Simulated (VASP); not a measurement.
## Si7WO16 (a cell with a defect): single point with PBE

Si7WO16 (a cell with a defect):

```
CELL_PARAMETERS angstrom
0.00000 5.08139 7.09441
5.08139 0.00000 7.09441
5.08139 5.08139 0.00000
ATOMIC_POSITIONS crystal
Si 0.24525 0.25352 0.44916
Si 0.75327 0.74810 0.94794
Si 0.05136 0.69098 0.14371
Si 0.59034 0.15704 0.60668
Si 0.40895 0.84372 0.35406
Si 0.94754 0.31035 0.88654
Si 0.99969 0.00025 0.30214
W 0.49954 0.50065 0.80656
O 0.09580 0.23007 0.67079
O 0.57399 0.75064 0.14844
O 0.47995 0.32443 0.75558
O 0.94954 0.86246 0.27345
O 0.42187 0.25308 0.47595
O 0.89912 0.77497 0.99862
O 0.20492 0.85113 0.40431
O 0.72743 0.33651 0.92819
O 0.05155 0.13524 0.08370
O 0.52222 0.67327 0.55763
O 0.35686 0.06261 0.34035
O 0.89446 0.52959 0.87303
O 0.26991 0.66728 0.98918
O 0.79281 0.15156 0.45782
O 0.10769 0.46926 0.29204
O 0.64445 0.93633 0.75692
```

```json
{
  "Program": "VASP 6.6.1",
  "Task": "single point",
  "Functional": "PBE",
  "Potentials or basis": "VASP PAW PBE potentials, release 64 (Si, W_sv, O)",
  "Cutoff": "520 eV",
  "k mesh": "1 × 1 × 1",
  "Occupations": "fermi-dirac, width 0.01 eV",
  "Spin": "collinear spin",
  "Starting moments": "[0.0, 0.0, 0.0, 0.0, 0.0, 0.0, 0.0, 0.4, 0.0, 0.0, 0.04, 0.0, 0.0, 0.0, 0.0, 0.03, 0.0, 0.04, 0.0, 0.0, 0.03, 0.0, 0.0, 0.0] μB",
  "Fixed moment": "1 μB"
}
```

```json
{
  "Largest force": "0.236 eV/Å",
  "Net moment": "1.00 μB per cell",
  "Site moments": "Si +0.00, +0.01 (each value once); W +0.73; O +0.00, +0.03, +0.02, -0.00 (each value once) μB",
  "Valence electrons inside the program's atomic spheres": "Si 1.60, 1.61, 1.62 (each value once); W 12.09; O 5.23, 5.13, 5.22, 5.12, 5.24 (each value once)"
}
```

Forces in eV/Å, atoms in the order of the input:
```
Si  -0.027 -0.033  0.006
Si  -0.030 -0.024  0.006
Si   0.021 -0.026  0.000
Si  -0.007 -0.023  0.005
Si  -0.033 -0.011 -0.016
Si  -0.025  0.025  0.000
Si   0.010  0.005 -0.014
W    0.049  0.062 -0.016
O    0.021  0.004  0.003
O    0.022  0.018  0.005
O   -0.178 -0.054 -0.144
O   -0.004 -0.004  0.015
O    0.010  0.012 -0.009
O   -0.003  0.021 -0.001
O   -0.002 -0.001  0.023
O   -0.018  0.222  0.057
O   -0.005 -0.007 -0.007
O   -0.050 -0.181  0.143
O    0.035 -0.005  0.015
O    0.026 -0.020 -0.001
O    0.215 -0.038 -0.058
O   -0.016 -0.001 -0.016
O   -0.003  0.028  0.001
O   -0.009  0.032  0.005
```

Wall time 110 s on 1 thread of Intel(R) Xeon(R) Platinum 8488C (Sapphire Rapids), with other jobs on the host, peak memory 0.76 GiB.

Caveat: the k points lie up to 0.98 Å⁻¹ apart; the cell carries a net charge on a neutralising background, which shifts energy and pressure; the total moment is fixed, so each spin has its own Fermi level.
